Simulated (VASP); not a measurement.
A run of VASP 6.6.1:

File INCAR:

```
SYSTEM = Fe3Co2
PREC = Accurate
ENCUT = 520
EDIFF = 1E-6
ISMEAR = 0
SIGMA = 0.1
LREAL = .False.
LASPH = .True.
NELM = 150
ALGO = Normal
ISIF = 2
LWAVE = .False.
LCHARG = .False.
ISPIN = 2
MAGMOM = 4 4 4 4 4 4 3 3 3 3
LORBIT = 11
LMAXMIX = 4
GGA = PE
NBANDS = 57
```

File KPOINTS:

```
regular mesh
0
Gamma
  6 6 1
  0 0 0
```

The input POSCAR:

```
Fe3Co2
1.0
    2.5279777200      0.0000000000      0.0000000000
   -1.2639888600      2.1892929300      0.0000000000
    0.0000000000      0.0000000000     19.8449233500
Fe Co
6 4
Direct
    0.3333333300      0.6666666700      0.7500000000
    0.3333333300      0.6666666700      0.1500000000
    0.3333333300      0.6666666700      0.3500000000
    0.6666666700      0.3333333300      0.8500000000
    0.6666666700      0.3333333300      0.2500000000
    0.6666666700      0.3333333300      0.6500000000
    0.3333333300      0.6666666700      0.9500000000
    0.3333333300      0.6666666700      0.5500000000
    0.6666666700      0.3333333300      0.0500000000
    0.6666666700      0.3333333300      0.4500000000
```

Potentials or basis: VASP PAW PBE potentials, release 64 (Fe, Co).

The run is started by

```console
$ cat potpaw_PBE.64/Fe/POTCAR potpaw_PBE.64/Co/POTCAR > POTCAR
$ mpirun -np 1 vasp_std > vasp.out
```

Hardware: 1 thread of Intel Xeon 8259CL, with other jobs on the host.

Q: How long does it take, and how much memory?

A: Run time: 6.7 min on 1 thread of Intel Xeon 8259CL, on a shared host, peak memory 0.27 GiB. Counts: scf iterations 28, k points 7.
